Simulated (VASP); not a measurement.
**InH2F3: single point with PBE**

InH2F3:

```
In H F
1.0
     4.71534    0.00000    0.00000
    -2.35767    4.08360    0.00000
     0.00000    0.00000    3.94892
In H F
1 2 3
Direct
  0.00000 0.00000 0.50000
  0.66667 0.33333 0.00072
  0.33333 0.66667 0.99928
  0.50000 0.00000 0.00000
  0.50000 0.50000 0.00000
  0.00000 0.50000 0.00000
```

The cell was built from a structure type or drawn by symmetry, and may not be a known phase.

| Item | Value |
| --- | --- |
| Program | VASP 6.6.1 |
| Task | single point |
| Functional | PBE |
| Potentials or basis | VASP PAW PBE potentials, release 64 (In_d, H, F) |
| Cutoff | 600 eV |
| k mesh | 3 × 3 × 2 |
| Occupations | gaussian, width 0.15 eV |
| Spin | no spin polarisation |

| Property | Result |
| --- | --- |
| Pressure | 0.1 GPa |
| Largest force | 0.018 eV/Å |
| Band gap on the k mesh | 3.29 eV |

Forces in eV/Å, atoms in the order of the input:
```
In   0.000  0.000  0.000
H    0.000  0.000 -0.018
H    0.000  0.000  0.018
F    0.000  0.000  0.000
F    0.000  0.000  0.000
F    0.000  0.000  0.000
```

Stress tensor (GPa, compression positive):
```
 0.32  0.00  0.00
 0.00  0.32  0.00
 0.00  0.00 -0.22
```

Levels at points of the mesh, in eV from the valence-band top:
```tsv
k point	band 16	band 17	band 18	band 19	band 20	band 21
(0.00, 0.00, 0.00)	-1.79	-1.79	-1.31	5.08	6.65	6.65
(0.00, 0.00, 0.50)	-1.75	-1.30	0.00	3.29	5.46	6.12
```

It took 24 s on 1 thread of Intel(R) Xeon(R) Platinum 8259CL CPU @ 2.50GHz (Skylake/Cascade Lake) (shared host), peak memory 0.22 GiB.

Caveat: the k points lie up to 0.80 Å⁻¹ apart; spin-orbit coupling is left out, which moves the levels of the heavy elements; an odd mesh through Γ misses points on the zone boundary, where band edges can lie.
